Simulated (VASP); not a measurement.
Wanted: the native input for a VASP 6.6.1 run.

```
Task                   : relaxation of cell and atoms
Functional             : PBE
Potentials or basis    : VASP PAW PBE potentials, release 64 (Zr_sv, V_sv, B)
Cutoff                 : 600 eV
k mesh                 : 12 × 12 × 6
Occupations            : gaussian, width 0.1 eV
Spin                   : no spin polarisation
Dipole correction      : no
Further INCAR settings : ALGO = Normal; EDIFF = 1e-06; IBRION = 2; EDIFFG = -0.005; NSW = 100; ISIF = 3
```

The structure of ZrVB4 lies in POSCAR:

```
ZrVB4
1.0
    3.0809897187      0.0000000000      0.0000000000
   -1.5404948594      2.6682153652      0.0000000000
    0.0000000000      0.0000000000      6.5964445881
Zr V B
1 1 4
Direct
    0.0000000000      0.0000000000      0.5000000000
    0.0000000000      0.0000000000      0.0000000000
    0.3333333333      0.6666666667      0.7725499320
    0.3333333333      0.6666666667      0.2274500680
    0.6666666667      0.3333333333      0.7725499320
    0.6666666667      0.3333333333      0.2274500680
```

One way to write it, as run:

INCAR

```
  ALGO = Normal
  EDIFF = 1E-6
  EDIFFG = -0.005
  ENCUT = 600
  GGA = PE
  IBRION = 2
  ISIF = 3
  ISMEAR = 0
  LASPH = True
  LCHARG = False
  LREAL = False
  LWAVE = False
  NELM = 60
  NSW = 100
  PREC = Accurate
  SIGMA = 0.1
```

KPOINTS

```
k-points
0
Gamma
  12 12 6
```

Potentials or basis: VASP PAW PBE potentials, release 64 (Zr_sv, V_sv, B).

Command:

```console
$ cat potpaw_PBE.64/Zr_sv/POTCAR potpaw_PBE.64/V_sv/POTCAR potpaw_PBE.64/B/POTCAR > POTCAR
$ mpirun -np 1 vasp_std > vasp.out
```

Results of the run:

```json
{
 "Relaxed volume": "9.04 Å³/atom",
 "Relaxed cell": "a = 3.085 Å, b = 3.085 Å, c = 6.581 Å, α = 90.00°, β = 90.00°, γ = 120.00°",
 "Space group after relaxing (to 0.1 Å)": "P6/mmm (No. 191)",
 "Energy gained by relaxing": "0.1 meV/atom",
 "Ionic steps": "9",
 "Pressure after relaxing": "0.0 GPa",
 "Band gap on the k mesh": "zero (an odd number of electrons rules out a gap without spin polarisation)"
}
```

Caveat: an odd number of electrons without spin polarisation forces a metal; a magnetic or distorted state may lie lower.

Run time: 4.7 min on 1 thread of AMD EPYC 9R45 96-Core Processor (Zen 5), with other jobs on the host, peak memory 0.26 GiB.
